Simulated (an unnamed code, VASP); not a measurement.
## Two plane-wave programs on BaTiO3

INCAR

```
  PREC = Accurate
  ENCUT = 1340
  EDIFF = 1E-6
  ISMEAR = 0
  SIGMA = 0.05
  LREAL = False
  LASPH = True
  NELM = 120
  ALGO = Normal
  ISIF = 2
  LWAVE = False
  LCHARG = False
  GGA = PE
  NBANDS = 28
  GGA_COMPAT = False
```

File KPOINTS:

```
regular mesh
0
Gamma
  8 8 8
```

The input POSCAR:

```
BaTiO3
1.0
    4.0192501416      0.0000000000      0.0000000000
    0.0000000000      4.0192501416      0.0000000000
    0.0000000000      0.0000000000      3.9589613895
Ba Ti O
1 1 3
Direct
    0.5000000000      0.5000000000      0.5000000000
    0.0000000000      0.0000000000      0.0000000000
    0.5000000000      0.0000000000      0.0000000000
    0.0000000000      0.5000000000      0.0000000000
    0.0000000000      0.0000000000      0.5000000000
```

Input for the unnamed code:

```yaml
crystal:
  lattice:
    - [4.0192501416, 0.0, 0.0]
    - [0.0, 4.0192501416, 0.0]
    - [0.0, 0.0, 3.9589613895]
  atoms:
    - { symbol: Ba, position: [0.5, 0.5, 0.5] }
    - { symbol: Ti, position: [0.0, 0.0, 0.0] }
    - { symbol: O, position: [0.5, 0.0, 0.0] }
    - { symbol: O, position: [0.0, 0.5, 0.0] }
    - { symbol: O, position: [0.0, 0.0, 0.5] }
basis:
  ecutwfc: 420
kpoints:
  mp_grid: { grid: [8, 8, 8] }
hamiltonian:
  xc: pbe
scf:
  occupations: { method: gaussian, width: 0.05 }
output:
  forces: true
  stress: true
  eigenvalues: true
```

Change from the starting cell: strain -0.0150 x Voigt [0, 0, 1, 0, 0, 0], atoms carried along.

Alike in both runs: task single point; functional PBE; k mesh 8 × 8 × 8; occupations gaussian, width 0.05 eV; no spin polarisation.

|  | VASP | unnamed code |
| --- | --- | --- |
| version | VASP 6.6.1 | unnamed code |
| potentials or method | VASP PAW PBE potentials, release 64 (Ba_sv, Ti_sv, O_h) | scalar-relativistic, plane waves, PAW |
| plane-wave cutoff (eV) | 1340 | 420 |
| valence electrons in the cell | 40 | 40 |

|  | VASP | unnamed code | unnamed code less VASP |
| --- | --- | --- | --- |
| gap on the k mesh at the Fermi level (eV) | 1.72 | 1.79 | +0.061 |
| least direct gap on the mesh (eV) | 1.87 | 1.89 | +0.026 |
| pressure (GPa) | 4.3 | 2.6 | -1.67 |
| traceless stress, the component that is largest in VASP (GPa) | 2.03 | 1.98 | -0.048 |

Spin-orbit coupling is off throughout.

Time and hardware:

- unnamed code: 7 s of wall time on 1 thread of an Arm Neoverse V2, started by `dft run input.yaml --threads 1 --pin off --max-ram 2560MiB --backend cpu --events-out ev --progress --plain --runs-dir out`.

Each run was timed once on a host shared with other jobs, which can slow it. A time includes anything else that the run computed. The unnamed code was a development build.
